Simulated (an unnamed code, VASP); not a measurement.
Two plane-wave programs on Hf

```
CELL_PARAMETERS angstrom
0.00000 2.20881 2.20881
2.20881 0.00000 2.20881
2.20881 2.20881 0.00000
ATOMIC_POSITIONS crystal
Hf 0.00000 0.00000 0.00000
```

Alike in both runs: functional PBEsol; k mesh 16 × 16 × 16; occupations gaussian, width 0.1 eV; no spin polarisation.

The unnamed code relaxed the structure, and its values are those at the end. VASP's run is a single point on that final structure, the one shown.

|  | VASP | unnamed code |
| --- | --- | --- |
| version | VASP 6.6.1 | unnamed code |
| potentials or method | VASP PAW PBE potentials, release 64 (Hf_pv) | scalar-relativistic, plane waves, PAW |
| plane-wave cutoff (eV) | 500 | 420 |
| valence electrons in the cell | 10 | 26 |

```csv
,VASP,unnamed code,unnamed code less VASP
gap on the k mesh at the Fermi level (eV),none,none,-
pressure (GPa),-0.4,0.0,+0.40
```

VASP's potentials were made for PBE, not for PBEsol, and the unnamed code warns of the same on its side. A gap of «none» marks a metal or a gap that the smearing closes. With one functional, cell and mesh, what is left measures potentials, basis and numerics. VASP's potentials hold 10 valence electrons a cell and the unnamed code's 26, so a difference there can come from the potentials and not from the codes.

Spin-orbit coupling is off throughout.

Cost of the runs:

|  | unnamed code | VASP |
| --- | --- | --- |
| wall time | 31 s | not given |
| run on | 2 threads | 1 core |
| processor | AMD EPYC (Zen 3) | Intel Xeon (Emerald Rapids) |
| launch command | `dft run input.yaml --threads 2 --pin off --max-ram 5120MiB --backend cpu --events-out ev --progress --plain --runs-dir out` | `mpirun -np 1 vasp_std > vasp.out` |

Each run was timed once on a shared host, so it is rough. The unnamed code's time covers its whole relaxation, of 5 steps. The unnamed code was a development build. These times show the scale of the cost.
